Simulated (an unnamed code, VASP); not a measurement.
# One calculation of Os, two programs

```
CELL_PARAMETERS angstrom
5.21287 0.80356 -0.57788
2.10010 3.81162 -0.16424
-2.13678 -1.09299 3.64015
ATOMIC_POSITIONS crystal
Os 0.75641 0.20779 0.46447
Os 0.42393 0.87401 0.79903
Os 0.08956 0.37513 0.29841
Os 0.09079 0.70665 0.96507
```

Alike in both runs: functional PBE; k mesh 4 × 6 × 6; occupations gaussian, width 0.1 eV; no spin polarisation.

The unnamed code relaxed the structure, and its values are those at the end. VASP's run is a single point on that final structure, the one shown.

|  | VASP | unnamed code |
| --- | --- | --- |
| version | VASP 6.6.1 | unnamed code |
| potentials or method | VASP PAW PBE potentials, release 64 (Os) | scalar-relativistic, plane waves, PAW |
| plane-wave cutoff (eV) | 520 | 420 |
| valence electrons in the cell | 32 | 64 |

```csv
,VASP,unnamed code,unnamed code less VASP
gap on the k mesh at the Fermi level (eV),none,none,-
pressure (GPa),-0.4,0.0,+0.40
```

A gap of «none» marks a metal or a gap that the smearing closes. VASP's potentials hold 32 valence electrons a cell and the unnamed code's 64, so a difference there can come from the potentials and not from the codes.

The k mesh is coarse, so the values compare programs but aren't converged. Neither program's run includes spin-orbit coupling.
